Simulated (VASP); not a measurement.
A run of VASP 6.6.1 is set up as follows.

INCAR

```
SYSTEM = Re
PREC     = Accurate       ! precision mode
ENCUT    = 600            ! plane-wave cutoff, eV
EDIFF    = 1E-7           ! SCF threshold, eV
ISMEAR   = -1             ! smearing method
SIGMA    = 0.1            ! smearing width, eV
LREAL    = .FALSE.        ! projectors in reciprocal space
LASPH    = .TRUE.         ! aspherical terms in the spheres
NELM     = 120            ! most SCF steps
ALGO     = Normal         ! electronic algorithm
ISIF     = 3              ! what is computed and relaxed
LWAVE    = .FALSE.        ! write WAVECAR
LCHARG   = .FALSE.        ! write CHGCAR
GGA      = PS             ! functional
IBRION   = 2              ! ionic algorithm
NSW      = 80             ! ionic steps
EDIFFG   = -0.01          ! ionic threshold
GGA_COMPAT= .FALSE.      
NELMIN   = 4
```

The input KPOINTS:

```
Automatic mesh
0
G
  12 12 12
  0 0 0
```

POSCAR

```
Re
1.0
    2.5141111682      0.0000000000      0.0000000000
    0.0000000000      2.5141111682      0.0000000000
    0.0000000000      0.0000000000      2.5141111682
Re
1
Direct
    0.0000000000      0.0000000000      0.0000000000
```

Potentials or basis: VASP PAW PBE potentials, release 64 (Re).

Run with:

```console
$ cat potpaw_PBE.64/Re/POTCAR > POTCAR
$ mpirun -np 1 vasp_std > vasp.out
```

(1) Predict the relaxed volume.

(2) What does it give for the relaxed cell?

(3) Predict the space group after relaxing (to 0.1 Å).

Answers

(1) 16.62 Å³/atom.

(2) a = 2.552 Å, b = 2.552 Å, c = 2.552 Å, α = 90.00°, β = 90.00°, γ = 90.00°.

(3) Pm-3m (No. 221).

Caveat: the PAW data sets were made with another functional, which shifts forces and pressure a little.

Timing: the PBEsol cell relaxation behind this took 38 s of wall time on one MPI rank of Intel Xeon 8481C. The host was shared with other jobs, which can slow a run.
